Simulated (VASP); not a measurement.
# AlIn2As3 (P3m1) in VASP: further runs

The runs below take AlIn2As3 through single point, with PBE.

Everything below comes from runs of VASP 6.6.1. Logs are shortened: lines on timing, memory, paths and dates and some standing lists are left out, and cuts for length are marked.

## Step 1: The cell of the first run

It takes space group P3m1 (No. 156, trigonal). Conventional cell: a = 4.216 Å, b = 4.216 Å, c = 10.337 Å, α = 90.00°, β = 90.00°, γ = 120.00°. Al (site symmetry 3m) has 4 As at 2.45 to 2.54 Å within 3.2 Å. In (site symmetry 3m) has 4 As at 2.61 to 2.65 Å within 3.4 Å. Within 3.4 Å of In (site symmetry 3m) lie 4 As at 2.61 to 2.63 Å. As (site symmetry 3m) has 3 Al at 2.54 Å and 1 In at 2.65 Å within 3.4 Å. Within 3.4 Å of As (site symmetry 3m) lie 4 In at 2.61 to 2.63 Å. Within 3.2 Å of As (site symmetry 3m) lie 1 Al at 2.45 Å and 3 In at 2.61 Å.

## Step 2: Single point, PBE

INCAR

```
ALGO = Normal
EDIFF = 1E-6
ENCUT = 500
GGA = PE
GGA_COMPAT = False
ISIF = 2
ISMEAR = 0
LASPH = True
LCHARG = False
LREAL = False
LWAVE = False
NBANDS = 31
NELM = 120
PREC = Accurate
SIGMA = 0.01
```

KPOINTS

```
k-points
0
Gamma
  6 6 2
```

POSCAR

```
AlIn2As3
1.0
    4.2159775645      0.0000000000      0.0000000000
   -2.1079887822      3.6511436726      0.0000000000
    0.0000000000      0.0000000000     10.3365441752
Al In As
1 2 3
Direct
    0.0000000000      0.0000000000     -0.0002086734
    0.6666666667      0.3333333333      0.6735460984
    0.3333333333      0.6666666667      0.3278211361
    0.6666666667      0.3333333333      0.9300432778
    0.3333333333      0.6666666667      0.5821892283
    0.0000000000      0.0000000000      0.2366089330
```

Potentials or basis: VASP PAW PBE potentials, release 64 (Al, In_d, As).

Launch:

```sh
$ cat potpaw_PBE.64/Al/POTCAR potpaw_PBE.64/In_d/POTCAR potpaw_PBE.64/As/POTCAR > POTCAR
$ mpirun -np 1 vasp_std > vasp.out
```

OUTCAR:

```text
EDIFF = 1E-6
   ENCUT = 500
   GGA = PE
   ISIF = 2
   ISMEAR = 0
   LASPH = True
   LREAL = False
   NELM = 120
   PREC = Accurate

 ion  position               nearest neighbor table
   1  0.000  0.000  1.000-   6 2.45   4 2.54   4 2.54   4 2.54
   2  0.667  0.333  0.674-   5 2.61   5 2.61   5 2.61   4 2.65
   3  0.333  0.667  0.328-   6 2.61   6 2.61   6 2.61   5 2.63
   4  0.667  0.333  0.930-   1 2.54   1 2.54   1 2.54   2 2.65
   5  0.333  0.667  0.582-   2 2.61   2 2.61   2 2.61   3 2.63
   6  0.000  0.000  0.237-   1 2.45   3 2.61   3 2.61   3 2.61

  LATTYP: Found a hexagonal cell.
 ALAT       =     4.2159775645
 C/A-ratio  =     2.4517550241

  Lattice vectors:

 A1 = (   4.2159775645,   0.0000000000,   0.0000000000)
 A2 = (  -2.1079887822,   3.6511436726,   0.0000000000)
 A3 = (   0.0000000000,   0.0000000000,  10.3365441752)

Analysis of symmetry for initial positions (statically):
=====================================================================
 Subroutine PRICEL returns:
 Original cell was already a primitive cell.

 Routine SETGRP: Setting up the symmetry group for a
 hexagonal supercell.

 Subroutine GETGRP returns: Found  6 space group operations
 (whereof  6 operations were pure point group operations)
 out of a pool of 24 trial point group operations.

The static configuration has the point symmetry C_3v.

Analysis of symmetry for dynamics (positions and initial velocities):
=====================================================================
 Subroutine PRICEL returns:
 Original cell was already a primitive cell.

 Routine SETGRP: Setting up the symmetry group for a
 hexagonal supercell.

 Subroutine GETGRP returns: Found  6 space group operations
 (whereof  6 operations were pure point group operations)
 out of a pool of 24 trial point group operations.

The dynamic configuration has the point symmetry C_3v.

 Subroutine INISYM returns: Found  6 space group operations
 (whereof  6 operations are pure point group operations),
 and found     1 'primitive' translations

----------------------------------------------------------------------------------------

                                     Primitive cell

  volume of cell :     159.1119

[... 84 lines left out ...]
   NELM   =    120;   NELMIN=  2; NELMDL= -5     # of ELM steps
   EDIFF  = 0.1E-05   stopping-criterion for ELM
   LREAL  =      F    real-space projection
   EDIFFG = 0.1E-04   stopping-criterion for IOM
   NSW    =      0    number of steps for IOM
   IBRION =     -1    ionic relax: 0-MD 1-quasi-New 2-CG
   NFREE  =      0    steps in history (QN), initial steepest desc. (CG)
   ISIF   =      2    stress and relaxation
   ISYM   =      2    0-nonsym 1-usesym 2-fastsym
   POTIM  = 0.5000    time-step for ionic-motion
   TEBEG  =    0.0;   TEEND  =   0.0 temperature during run
   PSTRESS=    0.0 pullay stress
   NELECT =      44.0000    total number of electrons
   NUPDOWN=      -1.0000    fix difference up-down
   EMIN   =  10.00;   EMAX   =-10.00  energy-range for DOS
   EFERMI =   0.00;   METHOD = LEGACY
   ISMEAR =     0;   SIGMA  =   0.01  broadening in eV -4-tet -1-fermi 0-gaus
   EFERMI_NEDOS =   21; number of points for ismear=-14 and -15
   IALGO  =     38    algorithm
   IMIX   =      4    mixing-type and parameters
     AMIX     =   0.40;   BMIX     =  1.00
     AMIX_MAG =   1.60;   BMIX_MAG =  1.00
  volume/ion in A,a.u.               =      26.52       178.96
  Fermi-wavevector in a.u.,A,eV,Ry     =   1.066575  2.015535 15.477755  1.137583
  Thomas-Fermi vector in A             =   2.202164
   LORBIT       =      0    0 simple, 1 ext, 2 COOP (PROOUT), +10 PAW based schemes
   GGA     = PE    functional components
   LHFCALC =     F    Hartree Fock is set to
   AEXX    =    0.0000 exact exchange contribution
   IVDW    =     0    specifies the selected vdW correction
   LEPSILON=     F    determine dielectric tensor
   LRPA    =     F    only Hartree local field effects (RPA)
 non-spin polarized calculation
 Gauss-broadening in eV      SIGMA  =   0.01
  energy-cutoff  :      500.00
  volume of cell :      159.11
 maximum number of plane-waves:      4075
 NGX is ok and might be reduce to    32
   NGX = 15   NGY = 15   NGZ = 37

 number of electron      44.0000009 magnetization

 Free energy of the ion-electron system (eV)
  ---------------------------------------------------
  ext. energy  EPLUGINS =         0.00000000
  ---------------------------------------------------
  free energy    TOTEN  =       -24.60939013 eV

  energy without entropy =      -24.60939013  energy(sigma->0) =      -24.60939013

 E-fermi :   4.3239     XC(G=0):  -8.9998

 val. band max:        4.2664307531   @ k =   0.0000   0.0000   0.0000
 cond. band min:       4.4789238851   @ k =   0.0000   0.0000   0.0000
 fundamental gap:      0.2124931320
 Fermi energy:         4.3239486056

 k-point     1 :       0.0000    0.0000    0.0000
  band No.  band energies     occupation
      1     -10.1565      2.00000
      2     -10.0962      2.00000
      3     -10.0707      2.00000
      4     -10.0707      2.00000
      5     -10.0475      2.00000
      6     -10.0475      2.00000
[... 465 lines left out ...]
     30       9.8277      0.00000
     31      10.1852      0.00000

------------------------ aborting loop because EDIFF is reached ----------------------------------------

  FORCE on cell =-STRESS in cart. coord.  units (eV):
  Direction    XX          YY          ZZ          XY          YZ          ZX
  --------------------------------------------------------------------------------------
  -------------------------------------------------------------------------------------
  Total        2.0394316      2.0394316      2.0193536      0.0000000     -0.0000000      0.0000000
  in kB       20.5360615     20.5360615     20.3338858      0.0000000     -0.0000000      0.0000000
  external PRESSURE =      20.4686696 kB  Pullay stress =       0.0000000 kB

 VOLUME and BASIS-vectors are now :
 -----------------------------------------------------------------------------
  energy-cutoff  :      500.00
  volume of cell :      159.11
      direct lattice vectors                 reciprocal lattice vectors
     4.215977565  0.000000000  0.000000000     0.237192913  0.136943392  0.000000000
    -2.107988782  3.651143673  0.000000000     0.000000000  0.273886784  0.000000000
     0.000000000  0.000000000 10.336544175     0.000000000  0.000000000  0.096744133

 POSITION                                       TOTAL-FORCE (eV/Angst)
 -----------------------------------------------------------------------------------
      0.00000      0.00000     10.33439         0.000000      0.000000     -0.049360
      2.10799      1.21705      6.96214         0.000000      0.000000      0.025431
     -0.00000      2.43410      3.38854        -0.000000      0.000000      0.011986
      2.10799      1.21705      9.61343        -0.000000     -0.000000      0.057698
     -0.00000      2.43410      6.01782        -0.000000      0.000000     -0.017119
      0.00000      0.00000      2.44572        -0.000000      0.000000     -0.028635
 -----------------------------------------------------------------------------------
    total drift:                               -0.000000      0.000000     -0.000516

  FREE ENERGIE OF THE ION-ELECTRON SYSTEM (eV)
  ---------------------------------------------------
  free  energy   TOTEN  =       -24.6093901309 eV

  energy  without entropy=      -24.6093901309  energy(sigma->0) =      -24.60939013
```

OSZICAR:

```text
N       E                     dE             d eps       ncg     rms          rms(c)
DAV:   1     0.344445623547E+03    0.34445E+03   -0.18256E+04   868   0.138E+03
DAV:   2     0.135156735032E+02   -0.33093E+03   -0.31712E+03   882   0.352E+02
DAV:   3    -0.236502710787E+02   -0.37166E+02   -0.36376E+02  1107   0.130E+02
DAV:   4    -0.253314048115E+02   -0.16811E+01   -0.16755E+01  1060   0.280E+01
DAV:   5    -0.254070065563E+02   -0.75602E-01   -0.75591E-01  1376   0.596E+00    0.727E+00
DAV:   6    -0.246746979202E+02    0.73231E+00   -0.12097E+00  1194   0.130E+01    0.414E+00
DAV:   7    -0.246119913958E+02    0.62707E-01   -0.75598E-01  1316   0.469E+00    0.104E+00
DAV:   8    -0.246066892489E+02    0.53021E-02   -0.77870E-02  1270   0.275E+00    0.664E-01
DAV:   9    -0.246084580585E+02   -0.17688E-02   -0.70315E-03  1253   0.936E-01    0.228E-01
DAV:  10    -0.246091671564E+02   -0.70910E-03   -0.12453E-03  1206   0.278E-01    0.856E-02
DAV:  11    -0.246093807670E+02   -0.21361E-03   -0.42567E-04  1041   0.178E-01    0.550E-02
DAV:  12    -0.246093824750E+02   -0.17080E-05   -0.38527E-05  1318   0.595E-02    0.185E-02
DAV:  13    -0.246093898102E+02   -0.73352E-05   -0.12219E-05   917   0.141E-02    0.706E-03
DAV:  14    -0.246093901309E+02   -0.32068E-06   -0.29648E-06   922   0.110E-02
   1 F= -.24609390E+02 E0= -.24609390E+02  d E =-.671900E-18
```

Run time: 79 s. Hardware: 1 thread of Intel Xeon 8481C, shared host; peak memory 0.29 GiB.

Results:

- Free energy: -24.6094 eV
- Pressure: 2.0 GPa
- Largest force: 0.058 eV/Å
- Band gap on the k mesh: 0.21 eV

Forces on the atoms (eV/Å):
```
Al   0.000  0.000 -0.049
In   0.000  0.000  0.025
In   0.000  0.000  0.012
As   0.000  0.000  0.058
As   0.000  0.000 -0.017
As   0.000  0.000 -0.029
```

Levels at points of the mesh, in eV from the valence-band top:
```tsv
k point	band 18	band 19	band 20	band 21	band 22	band 23	band 24	band 25	band 26	band 27
(0.00, 0.00, 0.00)	-0.61	-0.61	-0.22	0.00	0.00	0.21	1.19	1.53	3.74	3.74
(0.50, 0.00, 0.00)	-2.42	-2.28	-2.23	-1.50	-1.30	1.33	1.92	2.32	2.40	4.16
(0.00, 0.00, 0.50)	-1.27	-0.44	-0.44	-0.17	-0.17	1.04	1.48	1.65	3.90	3.90
(0.50, 0.00, 0.50)	-2.82	-2.31	-1.89	-1.06	-0.97	1.08	1.63	2.24	3.21	3.28
```

Caveat: semilocal functionals underestimate gaps, and a narrow one can read as zero; spin-orbit coupling is left out, which moves the levels of the heavy elements.

## Step 3: Single point, PBE

INCAR

```
ALGO = Normal
EDIFF = 1E-6
ENCUT = 500
GGA = PE
GGA_COMPAT = F
ISIF = 2
ISMEAR = 0
LASPH = T
LCHARG = F
LREAL = F
LWAVE = F
NBANDS = 31
NELM = 120
PREC = Accurate
SIGMA = 0.01
```

KPOINTS

```
k-points
0
Gamma
  3 3 3
```

POSCAR is that of step 2.

Potentials or basis: VASP PAW PBE potentials, release 64 (Al, In_d, As).

Launch:

```sh
$ cat potpaw_PBE.64/Al/POTCAR potpaw_PBE.64/In_d/POTCAR potpaw_PBE.64/As/POTCAR > POTCAR
$ mpirun -np 1 vasp_std > vasp.out
```

Run time: 44 s. Hardware: 1 thread of Intel Xeon 8481C, shared host; peak memory 0.27 GiB.

It converged, with:

- Free energy: -23.9994 eV
- Pressure: 2.5 GPa
- Largest force: 0.133 eV/Å
- Band gap on the k mesh: 0.19 eV

Forces on the atoms (eV/Å):
```
Al   0.000  0.000 -0.034
In   0.000  0.000  0.049
In   0.000  0.000  0.042
As   0.000  0.000  0.133
As   0.000  0.000 -0.059
As   0.000  0.000 -0.131
```

Stress tensor (GPa, compression positive):
```
3.23 0.00 0.00
0.00 3.23 0.00
0.00 0.00 1.04
```

Levels at points of the mesh, in eV from the valence-band top:
| k point | band 18 | band 19 | band 20 | band 21 | band 22 | band 23 | band 24 | band 25 | band 26 | band 27 |
| --- | --- | --- | --- | --- | --- | --- | --- | --- | --- | --- |
| (0.00, 0.00, 0.00) | -0.62 | -0.62 | -0.23 | 0.00 | 0.00 | 0.19 | 1.16 | 1.50 | 3.70 | 3.70 |

Caveat: the k points lie up to 0.57 Å⁻¹ apart; semilocal functionals underestimate gaps, and a narrow one can read as zero; spin-orbit coupling is left out, which moves the levels of the heavy elements.

## Step 4: Single point, PBE

INCAR

```
PREC     = Accurate       # precision mode
ENCUT    = 500            # plane-wave cutoff, eV
EDIFF    = 1E-6           # SCF threshold, eV
ISMEAR   = -1             # smearing method
SIGMA    = 0.05           # smearing width, eV
LREAL    = F              # projectors in reciprocal space
LASPH    = T              # aspherical terms in the spheres
NELM     = 120            # most SCF steps
ALGO     = Normal         # electronic algorithm
ISIF     = 2              # what is computed and relaxed
LWAVE    = F              # write WAVECAR
LCHARG   = F              # write CHGCAR
GGA      = PE             # functional
NBANDS   = 31             # bands
GGA_COMPAT= F
```

KPOINTS

```
regular mesh
0
Gamma
  6 6 2
```

POSCAR is that of step 3.

Launch:

```sh
$ cat potpaw_PBE.64/Al/POTCAR potpaw_PBE.64/In_d/POTCAR potpaw_PBE.64/As/POTCAR > POTCAR
$ mpirun -np 1 vasp_std > vasp.out
```

It took 76 s on 1 thread of Intel Xeon 8481C, shared host; peak memory 0.3 GiB.

Results (log left out):

- Free energy: -24.6098 eV
- Pressure: 2.1 GPa
- Largest force: 0.057 eV/Å
- Band gap on the k mesh: 0.21 eV

Forces in eV/Å, atoms in the order of the input:
```
Al   0.000  0.000 -0.051
In   0.000  0.000  0.030
In   0.000  0.000  0.014
As   0.000  0.000  0.057
As   0.000  0.000 -0.021
As   0.000  0.000 -0.029
```

Levels at points of the mesh, in eV from the valence-band top:
```
           k point  band 19  band 20  band 21  band 22  band 23  band 24  band 25  band 26
(0.00, 0.00, 0.00)    -0.61    -0.22     0.00     0.00     0.21     1.19     1.53     3.74
(0.50, 0.00, 0.00)    -2.28    -2.23    -1.49    -1.30     1.33     1.92     2.32     2.40
(0.00, 0.00, 0.50)    -0.44    -0.44    -0.17    -0.17     1.04     1.48     1.65     3.91
(0.50, 0.00, 0.50)    -2.31    -1.89    -1.06    -0.97     1.08     1.64     2.24     3.21
```

Caveat: semilocal functionals underestimate gaps, and a narrow one can read as zero; spin-orbit coupling is left out, which moves the levels of the heavy elements.

## Step 5: Summary

| k mesh | smearing | gap on the mesh (eV) | pressure (GPa) | largest force (eV/Å) |
| --- | --- | --- | --- | --- |
| 6 × 6 × 2 | gaussian 0.01 eV | 0.21 | 2.0 | 0.06 |
| 3 × 3 × 3 | gaussian 0.01 eV | 0.19 | 2.5 | 0.13 |
| 6 × 6 × 2 | fermi-dirac 0.05 eV | 0.21 | 2.1 | 0.06 |

Alike in all rows: task single point; level PBE; potentials or basis VASP PAW PBE potentials, release 64 (Al, In_d, As); no spin polarisation; cell as given; cutoff (eV) 500.

Caveats: some runs use coarse meshes; semilocal functionals underestimate gaps, and a narrow one can read as zero; spin-orbit coupling is left out, which moves the levels of the heavy elements.

Total energies depend on the potentials used, so only differences within one code and one set of settings carry meaning.
